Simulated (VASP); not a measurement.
# MoWS4 (an interface model): single point with PBEsol+D4

System: MoWS4 (an interface model).

```
CELL_PARAMETERS angstrom
3.12795 0.00000 0.00000
-1.56398 2.70889 0.00000
0.00000 0.00000 24.46000
ATOMIC_POSITIONS crystal
S 0.66667 0.33333 0.31264
S 0.66667 0.33333 0.44012
S 0.00000 0.00000 0.55901
S 0.00000 0.00000 0.68741
Mo 0.33333 0.66667 0.37645
W 0.33333 0.66667 0.62315
```

```
Program                : VASP 6.6.1
Task                   : single point
Functional             : PBEsol
Dispersion             : D4
Potentials or basis    : VASP PAW PBE potentials, release 64 (S, Mo_sv, W_sv)
Cutoff                 : 400 eV
k mesh                 : 12 × 12 × 1
Occupations            : gaussian, width 0.04 eV
Spin                   : no spin polarisation
Dipole correction      : yes
Further INCAR settings : ALGO = Normal; EDIFF = 1e-06; NBANDS = 35; NELMDL = -8
```

The largest force is 0.019 eV/Å. The band gap on the k mesh is 1.26 eV (least direct gap 1.65 eV) and the dispersion energy per atom is -0.216 eV.

Forces on the atoms (eV/Å):
```
S    0.000  0.000 -0.001
S    0.000  0.000 -0.004
S    0.000  0.000 -0.013
S    0.000  0.000  0.019
Mo   0.000  0.000 -0.002
W    0.000  0.000  0.002
```

Levels at points of the mesh, in eV from the valence-band top:
```
           k point  band 22  band 23  band 24  band 25  band 26  band 27  band 28  band 29  band 30  band 31
(0.00, 0.00, 0.00)    -1.98    -1.94    -1.94    -0.88     0.00     2.31     2.31     2.56     2.56     2.67
(0.50, 0.00, 0.00)    -2.29    -1.59    -1.44    -1.43    -1.17     1.86     2.35     2.69     2.94     3.29
```

Run time: 3.3 min on 1 thread of Intel(R) Xeon(R) Processor (Emerald Rapids), on a shared host, peak memory 0.28 GiB.

Caveat: the PAW data sets were made with another functional, which shifts forces and pressure a little; spin-orbit coupling is left out, which moves the levels of the heavy elements.
